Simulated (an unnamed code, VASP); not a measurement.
# SiNi in VASP and in the unnamed code

Contents of INCAR:

```
SYSTEM = SiNi
PREC = Accurate ; ENCUT = 690
EDIFF = 1E-6 ; ISMEAR = -1
SIGMA = 0.05 ; LREAL = .False.
LASPH = .True. ; NELM = 200
ALGO = Normal ; ISIF = 2
LWAVE = .False. ; LCHARG = .False.
ISPIN = 2 ; MAGMOM = 0.5 0.5 0.5 0.5 0 0 0 0
LORBIT = 11 ; NUPDOWN = 2.0
LMAXMIX = 4 ; GGA = PS
NBANDS = 58 ; GGA_COMPAT = .False.
```

The input KPOINTS:

```
regular mesh
0
Gamma
  5 5 5
  0 0 0
```

File POSCAR:

```
SiNi
1.0
    4.5036940000      0.0000000000      0.0000000000
    0.0000000000      4.5036940000      0.0000000000
    0.0000000000      0.0000000000      4.5036940000
Ni Si
4 4
Direct
    0.1495040000      0.1495040000      0.1495040000
    0.6495040000      0.3504960000      0.8504960000
    0.8504960000      0.6495040000      0.3504960000
    0.3504960000      0.8504960000      0.6495040000
    0.8468300000      0.8468300000      0.8468300000
    0.3468300000      0.6531700000      0.1531700000
    0.1531700000      0.3468300000      0.6531700000
    0.6531700000      0.1531700000      0.3468300000
```

input.yaml

```yaml
crystal:
  lattice:
    - [4.503694, 0.0, 0.0]
    - [0.0, 4.503694, 0.0]
    - [0.0, 0.0, 4.503694]
  atoms:
    - { symbol: Ni, position: [0.149504, 0.149504, 0.149504], spin: 0.5 }
    - { symbol: Ni, position: [0.649504, 0.350496, 0.850496], spin: 0.5 }
    - { symbol: Ni, position: [0.850496, 0.649504, 0.350496], spin: 0.5 }
    - { symbol: Ni, position: [0.350496, 0.850496, 0.649504], spin: 0.5 }
    - { symbol: Si, position: [0.84683, 0.84683, 0.84683] }
    - { symbol: Si, position: [0.34683, 0.65317, 0.15317] }
    - { symbol: Si, position: [0.15317, 0.34683, 0.65317] }
    - { symbol: Si, position: [0.65317, 0.15317, 0.34683] }
hamiltonian:
  xc: pbesol
  pseudopotentials: { kind: paw }
magnetization:
  spin_polarized: true
  initial_magnetization: 2.0
  spin_locking: { lock_magnetization: hard }
kpoints:
  mp_grid: { grid: [5, 5, 5] }
scf:
  occupations: { method: fermi_dirac, width: 0.05 }
  lower_state_search: "off"
output:
  forces: true
  stress: true
  eigenvalues: true
```

Alike in both runs: task single point; functional PBEsol; k mesh 5 × 5 × 5; occupations fermi-dirac, width 0.05 eV; collinear spin; fixed moment 2 μB.

|  | VASP | unnamed code |
| --- | --- | --- |
| version | VASP 6.6.1 | unnamed code |
| potentials or method | VASP PAW PBE potentials, release 64 (Ni_sv_GW, Si) | unnamed-code PAW |
| plane-wave cutoff (eV) | 690 | 420 |
| valence electrons in the cell | 88 | 88 |

```tsv
	VASP	unnamed code	unnamed code less VASP
pressure (GPa)	-3.1	-2.6	+0.50
rms of the force components (eV/Å)	0.029	0.030	+0.0010
net moment per atom (μB)	0.25	0.25	0.000
size of the moment on the site where the two differ most (μB)	0.08	0.09	+0.006
```

VASP's potentials were made for PBE, not for PBEsol. Site moments also hang on the region over which each program counts them. Atom by atom the forces differ by 0.001 eV/Å (rms over components). With one functional, cell and mesh, what is left measures potentials, basis and numerics.

Time and hardware:

- unnamed code: 1.1 s of wall time on 4 threads of an AMD EPYC 9R45 (Zen 5), started by `dft run input.yaml --threads 4 --pin off --max-ram 11264MiB --backend cpu --events-out ev --progress --plain --runs-dir out`.

Each run was timed once on a host shared with other jobs, which can slow it. A time includes anything else that the run computed. The unnamed code was a development build.
